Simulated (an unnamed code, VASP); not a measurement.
**Two plane-wave programs on Pt2Br3**

```
Pt Br
1.0
     3.99189    0.00000    0.00000
    -1.99595    3.45708    0.00000
     0.00000    0.00000    9.03137
Pt Br
2 3
Direct
  0.33333 0.66667 0.16570
  0.66667 0.33333 0.83430
  0.00000 0.00000 0.00000
  0.33333 0.66667 0.69656
  0.66667 0.33333 0.30344
```

Alike in both runs: functional PBE; k mesh 6 × 6 × 4; occupations gaussian, width 0.1 eV; no spin polarisation.

The unnamed code relaxed the structure, and its values are those at the end. VASP's run is a single point on that final structure, the one shown.

|  | VASP | unnamed code |
| --- | --- | --- |
| version | VASP 6.6.1 | unnamed code |
| potentials or method | VASP PAW PBE potentials, release 64 (Pt, Br) | scalar-relativistic, plane waves, PAW |
| plane-wave cutoff (eV) | 500 | 420 |
| valence electrons in the cell | 41 | 57 |

```csv
,VASP,unnamed code,unnamed code less VASP
gap on the k mesh at the Fermi level (eV),none,none,-
pressure (GPa),0.1,0.1,+0.06
```

A gap of «none» marks a metal or a gap that the smearing closes. The functional is the same, so the differences come from potentials, cutoffs and numerics. VASP's potentials hold 41 valence electrons a cell and the unnamed code's 57, so a difference there can come from the potentials and not from the codes.

Spin-orbit coupling is off throughout.

Time and hardware:

|  | unnamed code | VASP |
| --- | --- | --- |
| wall time | 46 s | not given |
| run on | 1 thread | 1 core |
| processor | Intel Xeon 6975P-C (Granite Rapids) | Intel Xeon 6975P-C (Granite Rapids) |
| launch command | `dft run input.yaml --threads 1 --pin off --max-ram 2560MiB --backend cpu --events-out ev --progress --plain --runs-dir out` | `mpirun -np 1 vasp_std > vasp.out` |

Each run was timed once on a host shared with other jobs, which can slow it. The unnamed code's time covers its whole relaxation, of 13 steps. The unnamed code was a development build.
